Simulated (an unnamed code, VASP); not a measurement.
**One calculation of Na2BrF, two programs**

```
CELL_PARAMETERS angstrom
3.61098 0.00000 0.00000
0.00000 3.61098 0.00000
0.00000 0.00000 5.10670
ATOMIC_POSITIONS crystal
Na 0.00000 0.00000 0.00000
Na 0.50000 0.50000 0.50000
Br 0.50000 0.50000 0.00000
F 0.00000 0.00000 0.50000
```

Alike in both runs: task relaxation of cell and atoms; functional PBE; k mesh 6 × 6 × 4; occupations gaussian, width 0.1 eV; no spin polarisation.

|  | VASP | unnamed code |
| --- | --- | --- |
| version | VASP 6.6.1 | unnamed code |
| potentials or method | VASP PAW PBE potentials, release 64 (Na_pv, Br, F), cutoff 600 eV | scalar-relativistic, plane waves, PAW |
| valence electrons in the cell | 28 | 32 |

The unnamed code gave:

* gap on the k mesh at the Fermi level, each at its own relaxed structure (eV): 4.52
* relaxed volume (Å³/atom): 21.22
* relaxed cell length with the largest relative difference (Å): 5.496

Question: Which values does VASP return?

Answer: gap on the k mesh at the Fermi level, each at its own relaxed structure (eV): 4.48; relaxed volume (Å³/atom): 21.42; relaxed cell length with the largest relative difference (Å): 5.519.

VASP's potentials hold 28 valence electrons a cell and the unnamed code's 32, so a difference there can come from the potentials and not from the codes.

Noted on VASP's run: the volume moved by over 15 %.
